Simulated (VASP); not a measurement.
# SnO3 (Cmmm) in VASP: single point with PBE

Aim: the single point of SnO3 with PBE.

All numbers are computed with VASP 6.6.1; they aren't measurements. Logs are shortened: lines on timing, memory, paths and dates and some standing lists are left out, and cuts for length are marked.

## Step 1: The cell of the first run

Symmetry: Cmmm, No. 65, orthorhombic system. The conventional cell has a = 5.524 Å, b = 5.570 Å, c = 4.101 Å, α = 90.00°, β = 90.00°, γ = 90.00°. Sn (site symmetry mmm) has 4 O at 1.96 Å within 2.6 Å. O (site symmetry mmm) has 8 O at 2.84 Å and 8 Sn at 3.44 to 3.46 Å within 3.7 Å. O (site symmetry 2/m) has 2 Sn at 1.96 Å within 2.6 Å.

The cell was generated, and may not be a known phase.

## Step 2: Single point, PBE

File INCAR:

```
PREC = Accurate
ENCUT = 600
EDIFF = 1E-6
ISMEAR = 0
SIGMA = 0.2
LREAL = F
LASPH = T
NELM = 120
ALGO = Normal
ISIF = 2
LWAVE = F
LCHARG = F
GGA = PE
NBANDS = 24
GGA_COMPAT = F
```

File KPOINTS:

```
Automatic mesh
0
Gamma
  5 5 5
```

File POSCAR:

```
SnO3
1.0
    2.7619440051     -2.7850087084      0.0000000000
    2.7619440051      2.7850087084      0.0000000000
    0.0000000000      0.0000000000      4.1014581312
Sn O
1 3
Direct
    0.5000000000      0.5000000000      0.5000000000
    0.0000000000      0.0000000000      0.0000000000
    0.0000000000      0.5000000000      0.5000000000
    0.5000000000      0.0000000000      0.5000000000
```

Potentials or basis: VASP PAW PBE potentials, release 64 (Sn_d, O).

The run is started by

```sh
cat potpaw_PBE.64/Sn_d/POTCAR potpaw_PBE.64/O/POTCAR > POTCAR
mpirun -np 1 vasp_std > vasp.out
```

OUTCAR:

```text
PREC = Accurate
   ENCUT = 600
   EDIFF = 1E-6
   ISMEAR = 0
   LREAL = F
   LASPH = T
   NELM = 120
   ISIF = 2
   GGA = PE

 ion  position               nearest neighbor table
   1  0.500  0.500  0.500-   3 1.96   4 1.96   4 1.96   3 1.96
   2  0.000  0.000  0.000-
   3  0.000  0.500  0.500-   1 1.96   1 1.96
   4  0.500  0.000  0.500-   1 1.96   1 1.96

  LATTYP: Found a base centered orthorhombic cell.
 ALAT       =     5.5238880102
 B/A-ratio  =     1.0083508946
 C/A-ratio  =     0.7424948014

  Lattice vectors:

 A1 = (   2.7619440051,  -2.7850087084,   0.0000000000)
 A2 = (   2.7619440051,   2.7850087084,   0.0000000000)
 A3 = (   0.0000000000,   0.0000000000,   4.1014581312)

Analysis of symmetry for initial positions (statically):
=====================================================================
 Subroutine PRICEL returns:
 Original cell was already a primitive cell.

 Routine SETGRP: Setting up the symmetry group for a
 base centered orthorhombic supercell.

 Subroutine GETGRP returns: Found  8 space group operations
 (whereof  8 operations were pure point group operations)
 out of a pool of  8 trial point group operations.

The static configuration has the point symmetry D_2h.

Analysis of symmetry for dynamics (positions and initial velocities):
=====================================================================
 Subroutine PRICEL returns:
 Original cell was already a primitive cell.

 Routine SETGRP: Setting up the symmetry group for a
 base centered orthorhombic supercell.

 Subroutine GETGRP returns: Found  8 space group operations
 (whereof  8 operations were pure point group operations)
 out of a pool of  8 trial point group operations.

The dynamic configuration has the point symmetry D_2h.

 Subroutine INISYM returns: Found  8 space group operations
 (whereof  8 operations are pure point group operations),
 and found     1 'primitive' translations

----------------------------------------------------------------------------------------

                                     Primitive cell

  volume of cell :      63.0971

  direct lattice vectors                    reciprocal lattice vectors
     2.761944005 -2.785008708  0.000000000     0.181031911 -0.179532652  0.000000000
     2.761944005  2.785008708  0.000000000     0.181031911  0.179532652  0.000000000
     0.000000000  0.000000000  4.101458131     0.000000000  0.000000000  0.243815728

  length of vectors
     3.922321786  3.922321786  4.101458131     0.254959851  0.254959851  0.243815728

  position of ions in fractional coordinates (direct lattice)
     0.500000000  0.500000000  0.500000000
     0.000000000  0.000000000  0.000000000
     0.000000000  0.500000000  0.500000000
     0.500000000  0.000000000  0.500000000

  ion indices of the primitive-cell ions
   primitive index   ion index
                 1           1
                 2           2
                 3           3
                 4           4

----------------------------------------------------------------------------------------

 KPOINTS: Automatic mesh

Automatic generation of k-mesh.
 Grid dimensions read from file:
 generate k-points for:    5    5    5

 Generating k-lattice:

  Cartesian coordinates                     Fractional coordinates (reciprocal lattice)
     0.036206382 -0.035906530  0.000000000     0.200000000  0.000000000  0.000000000
     0.036206382  0.035906530  0.000000000     0.000000000  0.200000000  0.000000000
     0.000000000  0.000000000  0.048763146     0.000000000  0.000000000  0.200000000

  Length of vectors
     0.050991970  0.050991970  0.048763146

  Shift w.r.t. Gamma in fractional coordinates (k-lattice)
     0.000000000  0.000000000  0.000000000

 Subroutine IBZKPT returns following result:
 ===========================================

 Found     27 irreducible k-points:

 Following reciprocal coordinates:
            Coordinates               Weight
  0.000000  0.000000  0.000000      1.000000
  0.200000  0.000000  0.000000      4.000000
  0.400000  0.000000  0.000000      4.000000
  0.200000  0.200000  0.000000      2.000000
  0.400000  0.200000  0.000000      4.000000
 -0.400000  0.200000  0.000000      4.000000
[... 16 lines left out ...]
  0.400000  0.200000  0.400000      8.000000
 -0.400000  0.200000  0.400000      8.000000
 [... further k-points ...]
   k-points           NKPTS =     27   k-points in BZ     NKDIM =     27   number of bands    NBANDS=     24
   number of dos      NEDOS =    301   number of ions     NIONS =      4
   total plane-waves  NPLWV =  36864
   dimension x,y,z NGX =    32 NGY =   32 NGZ =   36
   dimension x,y,z NGXF=    64 NGYF=   64 NGZF=   72
   ions per type =               1   3
   NGX,Y,Z   is equivalent  to a cutoff of  13.56, 13.56, 14.59 a.u.
   NGXF,Y,Z  is equivalent  to a cutoff of  27.13, 27.13, 29.18 a.u.
 SYSTEM =  unknown system
   PREC   = accura    normal or accurate (medium, high low for compatibility)
   ISTART =      0    job   : 0-new  1-cont  2-samecut
   ICHARG =      2    charge: 1-file 2-atom 10-const
   ISPIN  =      1    spin polarized calculation?
   LNONCOLLINEAR =      F non collinear calculations
   LSORBIT =      F    spin-orbit coupling
   LASPH  =      T    aspherical Exc in radial PAW
   ENCUT  =  600.0 eV  44.10 Ry    6.64 a.u.   7.83  7.83  8.19*2*pi/ulx,y,z
   NELM   =    120;   NELMIN=  2; NELMDL= -5     # of ELM steps
   EDIFF  = 0.1E-05   stopping-criterion for ELM
   LREAL  =      F    real-space projection
   EDIFFG = 0.1E-04   stopping-criterion for IOM
   NSW    =      0    number of steps for IOM
   IBRION =     -1    ionic relax: 0-MD 1-quasi-New 2-CG
   NFREE  =      0    steps in history (QN), initial steepest desc. (CG)
   ISIF   =      2    stress and relaxation
   ISYM   =      2    0-nonsym 1-usesym 2-fastsym
   POTIM  = 0.5000    time-step for ionic-motion
   TEBEG  =    0.0;   TEEND  =   0.0 temperature during run
   PSTRESS=    0.0 pullay stress
   NELECT =      32.0000    total number of electrons
   NUPDOWN=      -1.0000    fix difference up-down
   EMIN   =  10.00;   EMAX   =-10.00  energy-range for DOS
   EFERMI =   0.00;   METHOD = LEGACY
   ISMEAR =     0;   SIGMA  =   0.20  broadening in eV -4-tet -1-fermi 0-gaus
   EFERMI_NEDOS =   21; number of points for ismear=-14 and -15
   IALGO  =     38    algorithm
   IMIX   =      4    mixing-type and parameters
     AMIX     =   0.40;   BMIX     =  1.00
     AMIX_MAG =   1.60;   BMIX_MAG =  1.00
  volume/ion in A,a.u.               =      15.77       106.45
  Fermi-wavevector in a.u.,A,eV,Ry     =   1.305534  2.467102 23.190036  1.704420
  Thomas-Fermi vector in A             =   2.436397
   LORBIT       =      0    0 simple, 1 ext, 2 COOP (PROOUT), +10 PAW based schemes
   GGA     = PE    functional components
   LHFCALC =     F    Hartree Fock is set to
   AEXX    =    0.0000 exact exchange contribution
   IVDW    =     0    specifies the selected vdW correction
   LEPSILON=     F    determine dielectric tensor
   LRPA    =     F    only Hartree local field effects (RPA)
 non-spin polarized calculation
 Gauss-broadening in eV      SIGMA  =   0.20
  energy-cutoff  :      600.00
  volume of cell :       63.10
 maximum number of plane-waves:      2122
   NGX = 15   NGY = 15   NGZ = 17

 number of electron      31.9999983 magnetization

 Free energy of the ion-electron system (eV)
  ---------------------------------------------------
  ext. energy  EPLUGINS =         0.00000000
  ---------------------------------------------------
  free energy    TOTEN  =       -17.24363082 eV

  energy without entropy =      -17.05398060  energy(sigma->0) =      -17.14880571

 E-fermi :   1.8570     XC(G=0):  -9.4029

 val. band max:        1.8393259083   @ k =   0.4000   0.0000   0.4000
 cond. band min:       1.8608973749   @ k =  -0.2000   0.2000   0.4000
 fundamental gap:      0.0215714666
 Fermi energy:         1.8569742379

 k-point     1 :       0.0000    0.0000    0.0000
  band No.  band energies     occupation
      1     -20.1091      2.00000
      2     -19.9119      2.00000
      3     -19.2353      2.00000
      4     -19.2327      2.00000
      5     -18.8782      2.00000
      6     -16.0204      2.00000
[... 16 lines left out ...]
     23      13.6115      0.00000
     24      15.0283      0.00000

 k-point     2 :       0.2000    0.0000    0.0000
  band No.  band energies     occupation
      1     -20.0407      2.00000
      2     -19.8116      2.00000
      3     -19.2430      2.00000
      4     -19.2336      2.00000
      5     -18.8871      2.00000
      6     -15.9394      2.00000
[... 16 lines left out ...]
     23      14.3824      0.00000
     24      16.1731      0.00000

 k-point     3 :       0.4000    0.0000    0.0000
  band No.  band energies     occupation
      1     -20.0066      2.00000
      2     -19.5377      2.00000
      3     -19.2571      2.00000
      4     -19.2333      2.00000
      5     -18.9014      2.00000
      6     -15.6800      2.00000
[... 16 lines left out ...]
     23      15.4531      0.00000
     24      16.3530      0.00000

 k-point     4 :       0.2000    0.2000    0.0000
  band No.  band energies     occupation
      1     -19.8973      2.00000
      2     -19.7838      2.00000
      3     -19.2439      2.00000
      4     -19.2413      2.00000
      5     -18.8964      2.00000
      6     -15.8664      2.00000
[... 16 lines left out ...]
     23      15.0983      0.00000
     24      16.4935      0.00000

 k-point     5 :       0.4000    0.2000    0.0000
  band No.  band energies     occupation
      1     -19.8325      2.00000
      2     -19.5332      2.00000
      3     -19.2569      2.00000
      4     -19.2421      2.00000
      5     -18.9114      2.00000
      6     -15.6391      2.00000
[... 16 lines left out ...]
     23      15.7547      0.00000
     24      15.9416      0.00000

 k-point     6 :      -0.4000    0.2000    0.0000
  band No.  band energies     occupation
      1     -19.8323      2.00000
      2     -19.5331      2.00000
      3     -19.2569      2.00000
      4     -19.2421      2.00000
      5     -18.9114      2.00000
      6     -15.6516      2.00000
[... 16 lines left out ...]
     23      15.7352      0.00000
     24      15.8818      0.00000
[... 379 lines left out ...]
 k-point    21 :       0.4000    0.0000    0.4000
  band No.  band energies     occupation
      1     -20.0028      2.00000
      2     -19.5288      2.00000
      3     -19.2623      2.00000
      4     -19.2369      2.00000
      5     -18.9010      2.00000
      6     -15.6020      2.00000
[... 16 lines left out ...]
     23      14.6783      0.00000
     24      16.3049      0.00000

 k-point    22 :       0.2000    0.2000    0.4000
  band No.  band energies     occupation
      1     -19.8956      2.00000
      2     -19.7738      2.00000
      3     -19.2482      2.00000
      4     -19.2452      2.00000
      5     -18.8959      2.00000
      6     -15.7709      2.00000
[... 16 lines left out ...]
     23      14.4413      0.00000
     24      16.0013      0.00000

 k-point    23 :       0.4000    0.2000    0.4000
  band No.  band energies     occupation
      1     -19.8276      2.00000
      2     -19.5252      2.00000
      3     -19.2618      2.00000
      4     -19.2459      2.00000
      5     -18.9107      2.00000
      6     -15.5767      2.00000
[... 16 lines left out ...]
     23      14.1555      0.00000
     24      16.8033      0.00000

 k-point    24 :      -0.4000    0.2000    0.4000
  band No.  band energies     occupation
      1     -19.8274      2.00000
      2     -19.5250      2.00000
      3     -19.2617      2.00000
      4     -19.2460      2.00000
      5     -18.9107      2.00000
      6     -15.5891      2.00000
[... 16 lines left out ...]
     23      14.1678      0.00000
     24      16.7639      0.00000

 [... further k-points ...]
[... 5 lines left out ...]
  --------------------------------------------------------------------------------------
  -------------------------------------------------------------------------------------
  Total        0.2260569      0.1157249     -0.0453170      0.0000000      0.0000000      0.0000000
  in kB        5.7400900      2.9385140     -1.1507002      0.0000000      0.0000000      0.0000000
  external PRESSURE =       2.5093013 kB  Pullay stress =       0.0000000 kB

 VOLUME and BASIS-vectors are now :
 -----------------------------------------------------------------------------
  energy-cutoff  :      600.00
  volume of cell :       63.10
      direct lattice vectors                 reciprocal lattice vectors
     2.761944005 -2.785008708  0.000000000     0.181031911 -0.179532652  0.000000000
     2.761944005  2.785008708  0.000000000     0.181031911  0.179532652  0.000000000
     0.000000000  0.000000000  4.101458131     0.000000000  0.000000000  0.243815728

 POSITION                                       TOTAL-FORCE (eV/Angst)
 -----------------------------------------------------------------------------------
      2.76194      0.00000      2.05073        -0.000000      0.000000      0.000000
      0.00000      0.00000      0.00000        -0.000000     -0.000000      0.000000
      1.38097      1.39250      2.05073        -0.000000      0.000000      0.000000
      1.38097     -1.39250      2.05073         0.000000      0.000000      0.000000
 -----------------------------------------------------------------------------------
    total drift:                                0.000000      0.000000     -0.000000

  FREE ENERGIE OF THE ION-ELECTRON SYSTEM (eV)
  ---------------------------------------------------
  free  energy   TOTEN  =       -17.2436308168 eV

  energy  without entropy=      -17.0539806041  energy(sigma->0) =      -17.14880571
```

It took 28 s on 1 thread of Intel Xeon 8481C, shared host; peak memory 0.21 GiB.

What came out:

```yaml
Free_energy: -17.2436 eV
Pressure: 0.3 GPa
Band_gap_on_the_k_mesh: zero (bands 16 and 17 overlap by 0.57 eV)
```

Stress tensor (GPa, compression positive):
```
 0.57  0.00  0.00
 0.00  0.29  0.00
 0.00  0.00 -0.12
```

Caveat: semilocal functionals underestimate gaps, and a narrow one can read as zero; spin-orbit coupling is left out, which moves the levels of the heavy elements.

The gap in the log of VASP goes by the Fermi energy; the results here count the filled bands.